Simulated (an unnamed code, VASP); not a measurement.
## One calculation of AlB3P4, two programs

```
Al B P
1.0
     4.18157    0.00000    0.00000
     0.00000    4.18157    0.00000
     0.00000    0.00000    5.26793
Al B P
1 3 4
Direct
  0.00000 0.00000 0.50000
  0.00000 0.00000 0.00000
  0.50000 0.50000 0.32873
  0.50000 0.50000 0.67127
  0.50000 0.00000 0.21312
  0.00000 0.50000 0.21312
  0.50000 0.00000 0.78688
  0.00000 0.50000 0.78688
```

Change from the starting cell: species swapped into the EuCu4P3 type (P4/mmm, No. 123).

Alike in both runs: functional PBE; k mesh 4 × 4 × 3; occupations gaussian, width 0.2 eV; no spin polarisation.

The unnamed code relaxed the structure, and its values are those at the end. VASP's run is a single point on that final structure, the one shown.

|  | VASP | unnamed code |
| --- | --- | --- |
| version | VASP 6.6.1 | unnamed code |
| potentials or method | VASP PAW PBE potentials, release 64 (Al, B, P) | scalar-relativistic, plane waves, PAW |
| plane-wave cutoff (eV) | 500 | 420 |
| valence electrons in the cell | 32 | 32 |

```tsv
	VASP	unnamed code	unnamed code less VASP
gap on the k mesh at the Fermi level (eV)	none	none	-
pressure (GPa)	0.1	0.3	+0.25
rms of the force components (eV/Å)	0.025	0.014	-0.0115
```

A gap of «none» marks a metal or a gap that the smearing closes. The functional is the same, so the differences come from potentials, cutoffs and numerics.

The k mesh is coarse, so the values compare programs but aren't converged.

Time and hardware:

|  | unnamed code | VASP |
| --- | --- | --- |
| wall time | 24 s | not given |
| run on | 1 thread | 1 core |
| processor | Arm Neoverse V2 | AMD EPYC 7571 |
| launch command | `dft run input.yaml --threads 1 --pin off --max-ram 2560MiB --backend cpu --events-out ev --progress --plain --runs-dir out` | `mpirun -np 1 vasp_std > vasp.out` |

Each time is that of a single run on a shared host, so it is rough. The unnamed code's time covers its whole relaxation, of 12 steps. The unnamed code was a development build. These times show the scale of the cost.
